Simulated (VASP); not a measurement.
Write the native input for VASP 6.6.1 that does the following.

```yaml
Task: single point
Functional: r2SCAN
Potentials_or_basis: VASP PAW PBE potentials, release 64 (Fe)
Cutoff: 660 eV
k_mesh: 14 × 14 × 14
Occupations: fermi-dirac, width 0.05 eV
Spin: no spin polarisation
Dipole_correction: no
Further_INCAR_settings: ALGO = Normal; EDIFF = 1e-06; NBANDS = 10
```

The system is Fe.

```
CELL_PARAMETERS angstrom
-1.33956 1.33956 1.33956
1.33956 -1.33956 1.33956
1.33956 1.33956 -1.33956
ATOMIC_POSITIONS crystal
Fe 0.00000 0.00000 0.00000
```

These files were run (other wordings do the same):

POSCAR

```
Fe
1.0
   -1.3395625374      1.3395625374      1.3395625374
    1.3395625374     -1.3395625374      1.3395625374
    1.3395625374      1.3395625374     -1.3395625374
Fe
1
Direct
    0.0000000000      0.0000000000      0.0000000000
```

INCAR.step1

```
SYSTEM = Fe
PREC = Accurate
ENCUT = 660
ISMEAR = -1
SIGMA = 0.05
LREAL = .False.
LASPH = .True.
NELM = 120
NBANDS = 10
GGA = PE
ALGO = Normal
EDIFF = 1E-5
LWAVE = .True.
LCHARG = .False.
GGA_COMPAT = .False.
```

INCAR.step2

```
SYSTEM = Fe
PREC = Accurate
ENCUT = 660
EDIFF = 1E-6
ISMEAR = -1
SIGMA = 0.05
LREAL = .False.
LASPH = .True.
NELM = 120
ALGO = Normal
ISIF = 2
LWAVE = .False.
LCHARG = .False.
METAGGA = R2SCAN
LMIXTAU = .True.
NBANDS = 10
ISTART = 1
GGA_COMPAT = .False.
```

KPOINTS

```
Automatic mesh
0
Gamma
  14 14 14
  0 0 0
```

Potentials or basis: VASP PAW PBE potentials, release 64 (Fe).

Run with:

```bash
$ cat potpaw_PBE.64/Fe/POTCAR > POTCAR
$ cp INCAR.step1 INCAR
$ mpirun -np 1 vasp_std > vasp.out
$ cp INCAR.step2 INCAR
$ mpirun -np 1 vasp_std > vasp.out
```

Results of the run:

```
Pressure               : 18.8 GPa
Band gap on the k mesh : zero (bands 4 and 5 overlap by 2.21 eV)
```

Caveat: the cell stands under pressure; the PAW data sets were made with another functional, which shifts forces and pressure a little; the run has no spin polarisation.

Wall time 83 s on 1 thread of Intel Xeon 8481C, on a shared host, peak memory 0.14 GiB.
